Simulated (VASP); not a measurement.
A run of VASP 6.6.1 is set up as follows.

The input INCAR:

```
SYSTEM = Tl
ALGO = Fast ; EDIFF = 1E-6
ENCUT = 520 ; GGA = PS
ISIF = 2 ; ISMEAR = 0
LASPH = .True. ; LCHARG = .False.
LREAL = .False. ; LWAVE = .False.
NBANDS = 20 ; NELM = 60
PREC = Accurate ; SIGMA = 0.15
```

KPOINTS

```
k-points
0
Gamma
  18 18 10
  0 0 0
```

POSCAR

```
Tl
1.0
    3.4559983565      0.0000000000      0.0000000000
   -1.7279991783      2.9929823722      0.0000000000
    0.0000000000      0.0000000000      5.8565000000
Tl
2
Direct
    0.3333333333      0.6666666667      0.2500000000
    0.6666666667      0.3333333333      0.7500000000
```

Potentials or basis: VASP PAW PBE potentials, release 64 (Tl_d).

The run is started by

```sh
$ cat potpaw_PBE.64/Tl_d/POTCAR > POTCAR
$ mpirun -np 1 vasp_std > vasp.out
```

Q: Estimate the band gap on the k mesh.

A: Zero (bands 13 and 14 overlap by 4.87 eV).

Q: Estimate the pressure.

A: -1.9 GPa.

Stress tensor (GPa, compression positive):
```
-1.42  0.00  0.00
 0.00 -1.42  0.00
 0.00  0.00 -2.84
```

Caveat: the cell differs from its parent crystal (strain +0.0600 x Voigt [0, 0, 1, 0, 0, 0]); the PAW data sets were made with another functional, which shifts forces and pressure a little; spin-orbit coupling is left out, which moves the levels of the heavy elements.

Timing: the PBEsol single point behind this (2 atoms in its input) took 4.8 min of wall time on one MPI rank of Intel Xeon 8481C. The host was shared with other jobs.
